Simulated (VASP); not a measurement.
# Ti11Sn13O48 (P1) in VASP: single point with HSE06

Aim: the single point of Ti11Sn13O48 with HSE06.

Program: VASP 6.6.1. These are calculated values, not measurements. Logs are shortened: lines on timing, memory, paths and dates and some standing lists are left out, and cuts for length are marked.

## (1) The cell of the first run

The typed cell holds 72 atoms: a = 9.395 Å, b = 9.395 Å, c = 9.301 Å, α = 90.00°, β = 90.00°, γ = 90.00°.

## (2) Single point, HSE06

POSCAR reads:

```
Ti11Sn13O48
1.0
    9.3949900000      0.0000000000      0.0000000000
    0.0000000000      9.3949070000      0.0000000000
    0.0000000000      0.0000000000      9.3013790000
Sn Ti O
13 11 48
Direct
    0.0028300000      0.0023110000      0.9984500000
    0.0027530000      0.0023770000      0.3333410000
    0.0023810000      0.0014890000      0.6659170000
    0.4984560000      0.0029570000      0.9978850000
    0.4978750000      0.0012260000      0.3337320000
    0.4978830000      0.0023200000      0.6661470000
    0.4976940000      0.4974790000      0.9984630000
    0.4977810000      0.4973580000      0.3333460000
    0.4986110000      0.4978320000      0.6658580000
    0.2459240000      0.2542080000      0.1657960000
    0.7519810000      0.7482090000      0.1658140000
    0.7537240000      0.7461960000      0.4990590000
    0.7535490000      0.7468170000      0.8325080000
    0.0000720000      0.5036810000      0.0144560000
    0.0032910000      0.4936450000      0.3520410000
    0.0048510000      0.4952640000      0.6824150000
    0.2490470000      0.2509930000      0.5045600000
    0.2473800000      0.2528980000      0.8275080000
    0.2451780000      0.7449300000      0.1885100000
    0.2458870000      0.7452720000      0.5210020000
    0.2479880000      0.7472360000      0.8533690000
    0.7553000000      0.2550100000      0.1444070000
    0.7528360000      0.2521170000      0.4793410000
    0.7547480000      0.2540120000      0.8119350000
    0.1548280000      0.1568740000      0.9890370000
    0.1552240000      0.1564770000      0.3422900000
    0.1568670000      0.1576910000      0.6657480000
    0.1503000000      0.6490640000      0.9984380000
    0.1501270000      0.6485450000      0.3328090000
    0.1503960000      0.6476110000      0.6645920000
    0.6595260000      0.1592900000      0.9996870000
    0.6582150000      0.1586140000      0.3339970000
    0.6583800000      0.1602280000      0.6653210000
    0.6516880000      0.6509010000      0.9989940000
    0.6518690000      0.6507050000      0.3322220000
    0.6533150000      0.6502040000      0.6660420000
    0.3434980000      0.3450890000      0.9892340000
    0.3434890000      0.3450740000      0.3424720000
    0.3423770000      0.3433600000      0.6647540000
    0.3416020000      0.8419980000      0.9982590000
    0.3410050000      0.8408470000      0.3325520000
    0.3399730000      0.8418650000      0.6668990000
    0.8510120000      0.3502320000      0.9997170000
    0.8514890000      0.3494150000      0.3341520000
    0.8524780000      0.3495680000      0.6680110000
    0.8494100000      0.8484300000      0.9991410000
    0.8493100000      0.8483570000      0.3324400000
    0.8499900000      0.8467900000      0.6657450000
    0.0933250000      0.4070200000      0.1667890000
    0.0981200000      0.4012870000      0.5009020000
    0.0998140000      0.4013850000      0.8288170000
    0.1030180000      0.8987810000      0.1660100000
    0.1012820000      0.8961920000      0.4999590000
    0.1009900000      0.8958490000      0.8320370000
    0.6012580000      0.3971640000      0.1658070000
    0.6043540000      0.3992570000      0.4997970000
    0.6038540000      0.3989250000      0.8318590000
    0.5968200000      0.9033960000      0.1656670000
    0.5971780000      0.9019330000      0.5000040000
    0.5981260000      0.9030950000      0.8321300000
    0.3994260000      0.1007830000      0.1660480000
    0.3962730000      0.1028160000      0.5003340000
    0.3970960000      0.1042580000      0.8311650000
    0.3935880000      0.5968860000      0.1660360000
    0.3968140000      0.6008530000      0.5003030000
    0.3961860000      0.6003980000      0.8316590000
    0.9033940000      0.1065200000      0.1657430000
    0.8996760000      0.1037300000      0.5002010000
    0.8995010000      0.1034530000      0.8315210000
    0.9080120000      0.5926400000      0.1643360000
    0.9093550000      0.5902720000      0.4987150000
    0.9103350000      0.5904780000      0.8339760000
```

INCAR.step1 reads:

```
PREC = Accurate
ENCUT = 520
EDIFF = 1E-5
ISMEAR = -1
SIGMA = 0.05
LREAL = Auto
LASPH = True
NELM = 80
ALGO = Normal
ISIF = 2
LWAVE = True
NBANDS = 343
GGA = PE
LUSENCCL = False
```

INCAR.step2 reads:

```
PREC = Accurate
ENCUT = 520
EDIFF = 1E-7
ISMEAR = -1
SIGMA = 0.05
LREAL = Auto
LASPH = True
NELM = 80
ALGO = Normal
ISIF = 2
LWAVE = False
LCHARG = True
GGA = PE
LHFCALC = True
HFSCREEN = 0.2079
PRECFOCK = Fast
LELF = True
LVHAR = True
NBANDS = 343
ISTART = 1
LUSENCCL = False
```

KPOINTS reads:

```
Automatic mesh
0
Gamma
  1 1 1
```

Potentials or basis: VASP PAW PBE potentials, release 64 (Sn_d, Ti_sv, O).

Command:

```bash
> cat potpaw_PBE.64/Sn_d/POTCAR potpaw_PBE.64/Ti_sv/POTCAR potpaw_PBE.64/O/POTCAR > POTCAR
> cp INCAR.step1 INCAR
> mpirun -np 1 vasp_gam > vasp.out
> cp INCAR.step2 INCAR
> mpirun -np 1 vasp_gam > vasp.out
```

OUTCAR:

```text
PREC = Accurate
   ENCUT = 520
   EDIFF = 1E-7
   ISMEAR = -1
   LREAL = Auto
   LASPH = True
   NELM = 80
   ISIF = 2
   GGA = PE
   LHFCALC = True
   HFSCREEN = 0.2079
   PRECFOCK = Fast
   ISTART = 1

 ion  position               nearest neighbor table
   1  0.003  0.002  0.998-  25 2.04  46 2.04  54 2.06  67 2.06  69 2.06  52 2.06   3 3.09   2 3.11
                            10 3.64  13 3.69  11 3.70
   2  0.003  0.002  0.333-  26 2.04  47 2.04  68 2.06  53 2.06  52 2.06  67 2.06   3 3.09   1 3.11
                            10 3.64  12 3.69  11 3.70
   3  0.002  0.001  0.666-  48 2.04  69 2.06  53 2.06  68 2.06  54 2.06  27 2.06   1 3.09   2 3.09
                            13 3.69  12 3.69
   4  0.498  0.003  0.998-  60 2.03  61 2.04  58 2.04  63 2.05  31 2.11  40 2.11   6 3.09   5 3.12
                            10 3.69  11 3.72  13 3.73
   5  0.498  0.001  0.334-  59 2.03  58 2.04  61 2.04  62 2.06  41 2.11  32 2.11   6 3.09   4 3.12
                            10 3.70  11 3.71  12 3.73
   6  0.498  0.002  0.666-  60 2.03  59 2.04  63 2.04  62 2.04  42 2.12  33 2.12   4 3.09   5 3.09
                            13 3.73  12 3.74
   7  0.498  0.497  0.998-  37 2.04  34 2.04  66 2.06  57 2.06  55 2.06  64 2.06   9 3.09   8 3.11
                            10 3.64  13 3.69  11 3.70
   8  0.498  0.497  0.333-  38 2.04  35 2.04  56 2.06  64 2.06  65 2.06  55 2.06   9 3.09   7 3.11
                            10 3.64  12 3.69  11 3.70
   9  0.499  0.498  0.666-  36 2.04  65 2.05  57 2.06  56 2.06  66 2.06  39 2.06   8 3.09   7 3.09
                            12 3.69  13 3.69
  10  0.246  0.254  0.166-  49 2.03  61 2.04  26 2.06  37 2.07  38 2.07  25 2.07  18 3.15  17 3.15
                             1 3.64   7 3.64   2 3.64   8 3.64   4 3.69   5 3.70
  11  0.752  0.748  0.166-  35 2.03  47 2.03  46 2.03  34 2.03  58 2.06  70 2.07  12 3.10  13 3.10
                             1 3.70   7 3.70   2 3.70   8 3.70   5 3.71   4 3.72
  12  0.754  0.746  0.499-  48 2.03  36 2.03  35 2.03  47 2.03  71 2.07  59 2.07  11 3.10  13 3.10
                             9 3.69   3 3.69   8 3.69   2 3.69   5 3.73   6 3.74
  13  0.754  0.747  0.833-  36 2.03  48 2.03  46 2.03  34 2.03  60 2.07  72 2.08  11 3.10  12 3.10
                             3 3.69   9 3.69   1 3.69   7 3.69   4 3.73   6 3.73
  14  0.000  0.504  0.014-  70 1.84  49 1.90  28 1.97  43 2.01  72 2.05  51 2.19
  15  0.003  0.494  0.352-  50 1.86  71 1.86  44 1.97  29 2.01  49 2.08  70 2.17
  16  0.005  0.495  0.682-  51 1.85  72 1.89  45 1.99  30 1.99  50 2.10  71 2.13
  17  0.249  0.251  0.505-  39 1.93  27 1.94  38 1.96  26 1.96  62 1.96  50 2.00  10 3.15
  18  0.247  0.253  0.828-  27 1.95  39 1.95  25 1.96  37 1.96  51 1.97  63 1.98  10 3.15
  19  0.245  0.745  0.189-  41 1.85  29 1.85  52 1.98  64 1.98  28 2.18  40 2.19
  20  0.246  0.745  0.521-  30 1.85  42 1.86  65 1.97  53 1.97  41 2.16  29 2.17
  21  0.248  0.747  0.853-  40 1.84  28 1.87  66 1.97  54 1.97  42 2.13  30 2.19
  22  0.755  0.255  0.144-  43 1.85  31 1.85  55 1.98  67 1.98  44 2.17  32 2.18
  23  0.753  0.252  0.479-  32 1.84  44 1.88  68 1.97  56 1.97  33 2.13  45 2.19
  24  0.755  0.254  0.812-  45 1.86  33 1.86  69 1.97  57 1.97  31 2.15  43 2.16
  25  0.155  0.157  0.989-  18 1.96   1 2.04  10 2.07
  26  0.155  0.156  0.342-  17 1.96   2 2.04  10 2.06
  27  0.157  0.158  0.666-  17 1.94  18 1.95   3 2.06
  28  0.150  0.649  0.998-  21 1.87  14 1.97  19 2.18
  29  0.150  0.649  0.333-  19 1.85  15 2.01  20 2.17
  30  0.150  0.648  0.665-  20 1.85  16 1.99  21 2.19
[... 40 lines left out ...]
  71  0.909  0.590  0.499-  15 1.86  12 2.07  16 2.13
  72  0.910  0.590  0.834-  16 1.89  14 2.05  13 2.08

  LATTYP: Found a simple tetragonal cell.
 ALAT       =     9.3949900000
 C/A-ratio  =     0.9900360724

  Lattice vectors:

 A1 = (   9.3949900000,   0.0000000000,   0.0000000000)
 A2 = (   0.0000000000,   9.3949070000,   0.0000000000)
 A3 = (   0.0000000000,   0.0000000000,   9.3013790000)

Analysis of symmetry for initial positions (statically):
=====================================================================
 Subroutine PRICEL returns:
 Original cell was already a primitive cell.

 Routine SETGRP: Setting up the symmetry group for a
 simple tetragonal supercell.

[... 218 lines left out ...]
   total plane-waves  NPLWV = 343000
   dimension x,y,z NGX =    70 NGY =   70 NGZ =   70
   dimension x,y,z NGXF=   140 NGYF=  140 NGZF=  140
   ions per type =              13  11  48
   NGX,Y,Z   is equivalent  to a cutoff of  12.39, 12.39, 12.51 a.u.
   NGXF,Y,Z  is equivalent  to a cutoff of  24.77, 24.77, 25.02 a.u.
 SYSTEM =  unknown system
   PREC   = accura    normal or accurate (medium, high low for compatibility)
   ISTART =      1    job   : 0-new  1-cont  2-samecut
   ICHARG =      0    charge: 1-file 2-atom 10-const
   ISPIN  =      1    spin polarized calculation?
   LNONCOLLINEAR =      F non collinear calculations
   LSORBIT =      F    spin-orbit coupling
   LASPH  =      T    aspherical Exc in radial PAW
   ENCUT  =  520.0 eV  38.22 Ry    6.18 a.u.  17.47 17.47 17.29*2*pi/ulx,y,z
   NELM   =     80;   NELMIN=  2; NELMDL=  0     # of ELM steps
   EDIFF  = 0.1E-06   stopping-criterion for ELM
   LREAL  =      T    real-space projection
   EDIFFG = 0.1E-05   stopping-criterion for IOM
   NSW    =      0    number of steps for IOM
   IBRION =     -1    ionic relax: 0-MD 1-quasi-New 2-CG
   NFREE  =      0    steps in history (QN), initial steepest desc. (CG)
   ISIF   =      2    stress and relaxation
   ISYM   =      3    0-nonsym 1-usesym 2-fastsym
   POTIM  = 0.5000    time-step for ionic-motion
   TEBEG  =    0.0;   TEEND  =   0.0 temperature during run
   PSTRESS=    0.0 pullay stress
   NELECT =     602.0000    total number of electrons
   NUPDOWN=      -1.0000    fix difference up-down
   EMIN   =  10.00;   EMAX   =-10.00  energy-range for DOS
   EFERMI =   0.00;   METHOD = LEGACY
   ISMEAR =    -1;   SIGMA  =   0.05  broadening in eV -4-tet -1-fermi 0-gaus
   EFERMI_NEDOS =   21; number of points for ismear=-14 and -15
   IALGO  =     38    algorithm
   IMIX   =      1    mixing-type and parameters
     AMIX     =   0.40;   BMIX     =  1.00
     AMIX_MAG =   1.60;   BMIX_MAG =  1.00
  volume/ion in A,a.u.               =      11.40        76.95
  Fermi-wavevector in a.u.,A,eV,Ry     =   1.476256  2.789719 29.651600  2.179331
  Thomas-Fermi vector in A             =   2.590805
   LORBIT       =      0    0 simple, 1 ext, 2 COOP (PROOUT), +10 PAW based schemes
   GGA     = PE    functional components
   LHFCALC =     T    Hartree Fock is set to
   PRECFOCK=fast      Normal, Fast or Accurate (Low or Medium for compatibility)
   ENCUT4O =  -1.0   cutoff for four orbital integrals eV
   NKREDX  =     1    reduce k-point grid by
   NKREDY  =     1    reduce k-point grid by
   NKREDZ  =     1    reduce k-point grid by
   AEXX    =    0.2500 exact exchange contribution
   HFSCREEN=    0.2079 screening length (either q_TF or 0.3 A-1)
   HFSCREENC=   0.2079 screening length for correlation (either q_TF or 0.3 A-1)
   ENCUTFOCK=  -1.0 apply spherical cutoff to Coloumb kernel
   IVDW    =     0    specifies the selected vdW correction
   LEPSILON=     F    determine dielectric tensor
   LRPA    =     F    only Hartree local field effects (RPA)
 non-spin polarized calculation
  energy-cutoff  :      520.00
  volume of cell :      820.99
 maximum number of plane-waves:     11048
 NGX is ok and might be reduce to    70

 number of electron     601.9999886 magnetization

 Free energy of the ion-electron system (eV)
  ---------------------------------------------------
  ext. energy  EPLUGINS =         0.00000000
  ---------------------------------------------------
  free energy    TOTEN  =      -670.62382919 eV

  energy without entropy =     -670.62382919  energy(sigma->0) =     -670.62382919

 E-fermi :   5.6564     XC(G=0):  -9.2149

 val. band max:        4.3052422500   @ k =   0.0000   0.0000   0.0000
 cond. band min:       8.0810124410   @ k =   0.0000   0.0000   0.0000
 fundamental gap:      3.7757701910
 Fermi energy:         5.6564045864

 k-point     1 :       0.0000    0.0000    0.0000
  band No.  band energies     occupation
      1     -56.9554      2.00000
      2     -56.9356      2.00000
      3     -56.8062      2.00000
      4     -56.7691      2.00000
      5     -56.7549      2.00000
      6     -56.6231      2.00000
[... 305 lines left out ...]
    312       8.9248      0.00000
    313       8.9473      0.00000
 [bands above 313 left out]

------------------------ aborting loop because EDIFF is reached ----------------------------------------

  FORCE on cell =-STRESS in cart. coord.  units (eV):
  Direction    XX          YY          ZZ          XY          YZ          ZX
  --------------------------------------------------------------------------------------
  -------------------------------------------------------------------------------------
  Total       -9.1982137     -9.1652465     -7.1150222      5.9076466      0.5705421      0.3408720
  in kB      -17.9505570    -17.8862207    -13.8851538     11.5289284      1.1134279      0.6652207
  external PRESSURE =     -16.5739772 kB  Pullay stress =       0.0000000 kB

 VOLUME and BASIS-vectors are now :
 -----------------------------------------------------------------------------
  energy-cutoff  :      520.00
  volume of cell :      820.99
      direct lattice vectors                 reciprocal lattice vectors
     9.394990000  0.000000000  0.000000000     0.106439709  0.000000000  0.000000000
     0.000000000  9.394907000  0.000000000     0.000000000  0.106440649  0.000000000
     0.000000000  0.000000000  9.301379000     0.000000000  0.000000000  0.107510940

 POSITION                                       TOTAL-FORCE (eV/Angst)
 -----------------------------------------------------------------------------------
      0.02659      0.02171      9.28696        -0.023280     -0.013849     -0.048757
      0.02586      0.02233      3.10053        -0.024164     -0.017325      0.031458
      0.02237      0.01399      6.19395        -0.041400     -0.029163     -0.006218
      4.68299      0.02778      9.28171         0.002637     -0.005665      0.033793
      4.67753      0.01152      3.10417         0.005645      0.001624     -0.038744
      4.67761      0.02180      6.19609        -0.002592      0.001223     -0.008359
[... 64 lines left out ...]
      8.54338      5.54555      4.63874        -0.007696      0.008919     -0.059207
      8.55259      5.54749      7.75713        -0.027236      0.023599     -0.038780
 -----------------------------------------------------------------------------------
    total drift:                               -0.004215      0.038739      0.007802

  FREE ENERGIE OF THE ION-ELECTRON SYSTEM (eV)
  ---------------------------------------------------
  free  energy   TOTEN  =      -670.6238291940 eV

  energy  without entropy=     -670.6238291940  energy(sigma->0) =     -670.62382919
```

Wall time 26 min (1 × NVIDIA H100 80GB with 1 thread of Intel Xeon Platinum 8481C at 2.70GHz (Sapphire Rapids), shared host); peak memory 1.5 GiB.

Results:

```
Free energy            : -670.6238 eV
Pressure               : -1.7 GPa
Largest force          : 0.195 eV/Å
Band gap on the k mesh : 3.78 eV
```

Forces in eV/Å, atoms in the order of the input:
```
Sn  -0.023 -0.014 -0.049
Sn  -0.024 -0.017  0.031
Sn  -0.041 -0.029 -0.006
Sn   0.003 -0.006  0.034
Sn   0.006  0.002 -0.039
Sn  -0.003  0.001 -0.008
Sn   0.016  0.023 -0.045
Sn   0.029  0.022  0.033
Sn   0.036  0.035 -0.005
Sn   0.027 -0.018 -0.006
Sn  -0.037  0.040  0.013
Sn  -0.025  0.020 -0.009
Sn  -0.023  0.027 -0.008
Ti   0.000  0.008  0.097
Ti  -0.048 -0.010  0.018
Ti  -0.010 -0.013  0.039
Ti   0.032 -0.036 -0.074
Ti   0.022 -0.018  0.085
Ti   0.002 -0.003  0.042
Ti   0.001 -0.008  0.051
Ti  -0.002  0.003  0.067
Ti  -0.011 -0.010 -0.049
Ti  -0.004 -0.007 -0.067
Ti   0.002 -0.006 -0.063
O   -0.030 -0.040  0.141
O   -0.048 -0.038 -0.169
O   -0.025 -0.015 -0.014
O    0.001  0.028  0.008
O    0.037  0.048 -0.027
O    0.027  0.044 -0.010
O   -0.012 -0.013  0.061
O   -0.002 -0.014  0.065
O   -0.002 -0.017  0.071
O    0.036  0.013  0.006
O    0.037  0.018 -0.012
O    0.044  0.022  0.007
O    0.039  0.051  0.166
O    0.039  0.033 -0.144
O    0.020  0.023  0.027
O    0.018  0.005 -0.060
O    0.009  0.009 -0.053
O    0.015  0.002 -0.059
O   -0.029 -0.011  0.089
O   -0.018 -0.001  0.072
O   -0.028 -0.009  0.075
O   -0.017 -0.041  0.011
O   -0.015 -0.030 -0.007
O   -0.022 -0.043 -0.003
O    0.079 -0.084 -0.046
O   -0.013  0.013 -0.070
O   -0.014  0.009 -0.051
O   -0.098  0.146  0.067
O   -0.104  0.139  0.063
O   -0.090  0.138  0.050
O   -0.147  0.104 -0.063
O   -0.148  0.101 -0.052
O   -0.147  0.109 -0.063
O   -0.057  0.059  0.006
O   -0.094  0.099 -0.002
O   -0.100  0.095  0.006
O    0.040 -0.039  0.001
O    0.097 -0.089 -0.005
O    0.103 -0.106  0.007
O    0.133 -0.128  0.059
O    0.127 -0.117  0.060
O    0.132 -0.116  0.047
O    0.130 -0.137 -0.051
O    0.121 -0.139 -0.051
O    0.124 -0.136 -0.061
O   -0.036  0.034 -0.076
O   -0.008  0.009 -0.059
O   -0.027  0.024 -0.039
```

Caveat: the k points lie up to 0.68 Å⁻¹ apart; the PAW data sets were made with another functional, which shifts forces and pressure a little; spin-orbit coupling is left out, which moves the levels of the heavy elements. A k mesh can miss the band edges.
